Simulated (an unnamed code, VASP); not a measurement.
## Ta2Si3: VASP beside the unnamed code

File INCAR:

```
PREC = Accurate
ENCUT = 500
EDIFF = 1E-7
ISMEAR = 0
SIGMA = 0.1
LREAL = F
LASPH = T
NELM = 120
ALGO = Normal
ISIF = 3
LWAVE = F
LCHARG = F
GGA = PE
IBRION = 2
NSW = 100
EDIFFG = -0.01
GGA_COMPAT = F
NELMIN = 4
```

KPOINTS

```
Automatic mesh
0
Gamma
  12 12 10
```

POSCAR

```
Ta2Si3
1.0
    5.1415340975      0.0000000000      0.0000000000
   -2.5707670487      4.4526991428      0.0000000000
    0.0000000000      0.0000000000      3.7613741519
Ta Si
2 3
Direct
    0.3333333333      0.6666666667      0.0000000000
    0.6666666667      0.3333333333      0.0000000000
    0.2815721516      0.2815721516      0.5000000000
    0.7184278484      0.0000000000      0.5000000000
    0.0000000000      0.7184278484      0.5000000000
```

Input for the unnamed code:

```yaml
crystal:
  lattice:
    - [5.1415340975, 0.0, 0.0]
    - [-2.5707670487, 4.4526991428, 0.0]
    - [0.0, 0.0, 3.7613741519]
  atoms:
    - { symbol: Ta, position: [0.3333333333, 0.6666666667, 0.0] }
    - { symbol: Ta, position: [0.6666666667, 0.3333333333, 0.0] }
    - { symbol: Si, position: [0.2815721516, 0.2815721516, 0.5] }
    - { symbol: Si, position: [0.7184278484, 0.0, 0.5] }
    - { symbol: Si, position: [0.0, 0.7184278484, 0.5] }
basis:
  ecutwfc: 420
kpoints:
  mp_grid: { grid: [12, 12, 10] }
hamiltonian:
  xc: pbe
scf:
  occupations: { method: gaussian, width: 0.1 }
output:
  forces: true
  stress: true
  eigenvalues: true
  write_density: true
  write_potential: true
  elf: true
  volumetric_format: npy
relax:
  adjacent_minimum: "off"
  f_tol: 0.01
  max_steps: 80
  cell: { stress_tol: 0.05 }
```

Change from the starting cell: species swapped into the Nd2O3 type (P321, No. 150).

Alike in both runs: task relaxation of cell and atoms; functional PBE; k mesh 12 × 12 × 10; occupations gaussian, width 0.1 eV; no spin polarisation.

```csv
,VASP,unnamed code
version,VASP 6.6.1,unnamed code
potentials or method,"VASP PAW PBE potentials, release 64 (Ta_pv, Si)","scalar-relativistic, plane waves, PAW"
plane-wave cutoff (eV),500,420
valence electrons in the cell,34,38
```

|  | VASP | unnamed code | unnamed code less VASP |
| --- | --- | --- | --- |
| gap on the k mesh at the Fermi level, each at its own relaxed structure (eV) | none | none | - |
| relaxed volume (Å³/atom) | 17.24 | 17.24 | +0.001 |
| relaxed length of the cell vector where the two differ most in proportion (Å) | 3.718 | 3.716 | -0.0014 |

A gap of «none» marks a metal or a gap that the smearing closes. VASP's potentials hold 34 valence electrons a cell and the unnamed code's 38, so a difference there can come from the potentials and not from the codes.

Spin-orbit coupling is off throughout.

Time and hardware:

- unnamed code: 126 s of wall time on 1 thread of an Arm Neoverse V2, started by `dft run input.yaml --threads 1 --pin off --max-ram 2560MiB --backend cpu --events-out ev --progress --plain --runs-dir out`.

Each run was timed once on a host shared with other jobs, which can slow it. The unnamed code's time covers its whole relaxation, of 6 steps. The unnamed code was a development build. These times show the scale of the cost.
